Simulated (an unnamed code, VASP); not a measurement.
One calculation of Pd3F7, two programs

INCAR

```
PREC = Accurate
ENCUT = 600
EDIFF = 1E-7
ISMEAR = 0
SIGMA = 0.1
LREAL = F
LASPH = T
NELM = 80
ALGO = Normal
ISIF = 3
LWAVE = F
LCHARG = F
GGA = PE
IBRION = 2
NSW = 90
EDIFFG = -0.04
```

KPOINTS

```
Automatic mesh
0
Gamma
  4 4 4
```

POSCAR

```
Pd3F7
1.0
    2.8264760867     -6.8881099362      0.0000000000
    2.8264760867      6.8881099362      0.0000000000
    0.0000000000      0.0000000000      4.0540533527
Pd F
3 7
Direct
    0.0000000000      0.0000000000      0.0000000000
    0.5000000000      0.0000000000      0.0000000000
    0.0000000000      0.5000000000      0.0000000000
    0.0000000000      0.0000000000      0.5000000000
    0.3544404025      0.1470538529      0.0000000000
    0.6455595975      0.8529461471      0.0000000000
    0.1470538529      0.3544404025      0.0000000000
    0.8529461471      0.6455595975      0.0000000000
    0.5000000000      0.0000000000      0.5000000000
    0.0000000000      0.5000000000      0.5000000000
```

Input for the unnamed code:

```yaml
crystal:
  lattice:
    - [2.8264760867, -6.8881099362, 0.0]
    - [2.8264760867, 6.8881099362, 0.0]
    - [0.0, 0.0, 4.0540533527]
  atoms:
    - { symbol: Pd, position: [0.0, 0.0, 0.0] }
    - { symbol: Pd, position: [0.5, 0.0, 0.0] }
    - { symbol: Pd, position: [0.0, 0.5, 0.0] }
    - { symbol: F, position: [0.0, 0.0, 0.5] }
    - { symbol: F, position: [0.3544404025, 0.1470538529, 0.0] }
    - { symbol: F, position: [0.6455595975, 0.8529461471, 0.0] }
    - { symbol: F, position: [0.1470538529, 0.3544404025, 0.0] }
    - { symbol: F, position: [0.8529461471, 0.6455595975, 0.0] }
    - { symbol: F, position: [0.5, 0.0, 0.5] }
    - { symbol: F, position: [0.0, 0.5, 0.5] }
basis:
  ecutwfc: 420
kpoints:
  mp_grid: { grid: [4, 4, 4] }
hamiltonian:
  xc: pbe
scf:
  occupations: { method: gaussian, width: 0.1 }
  lower_state_search: "off"
output:
  forces: true
  stress: true
  eigenvalues: true
relax:
  adjacent_minimum: "off"
  f_tol: 0.04
  max_steps: 70
  cell: { stress_tol: 0.4 }
```

Alike in both runs: task relaxation of cell and atoms; functional PBE; k mesh 4 × 4 × 4; occupations gaussian, width 0.1 eV; no spin polarisation.

|  | VASP | unnamed code |
| --- | --- | --- |
| version | VASP 6.6.1 | unnamed code |
| potentials or method | VASP PAW PBE potentials, release 64 (Pd, F) | scalar-relativistic, plane waves, PAW |
| plane-wave cutoff (eV) | 600 | 420 |
| valence electrons in the cell | 79 | 103 |

The unnamed code gave:

- gap on the k mesh at the Fermi level, each at its own relaxed structure (eV): none
- relaxed volume (Å³/atom): 15.98
- relaxed length of the cell vector where the two differ most in proportion (Å): 7.433

Task: What did VASP give for the same quantities?

Result: gap on the k mesh at the Fermi level, each at its own relaxed structure (eV): none; relaxed volume (Å³/atom): 15.88; relaxed length of the cell vector where the two differ most in proportion (Å): 7.401.

A gap of «none» marks a metal or a gap that the smearing closes. VASP's potentials hold 79 valence electrons a cell and the unnamed code's 103, so a difference there can come from the potentials and not from the codes.

The k mesh is coarse, so the values compare programs but aren't converged.

Time and hardware:

- unnamed code: 42 s of wall time on 1 thread of an Arm Neoverse V1, started by `dft run input.yaml --threads 1 --pin off --max-ram 2560MiB --backend cpu --events-out ev --progress --plain --runs-dir out`.

Each run was timed once on a host shared with other jobs, which can slow it. The unnamed code's time covers its whole relaxation, of 3 steps. The unnamed code was a development build. These times show the scale of the cost.
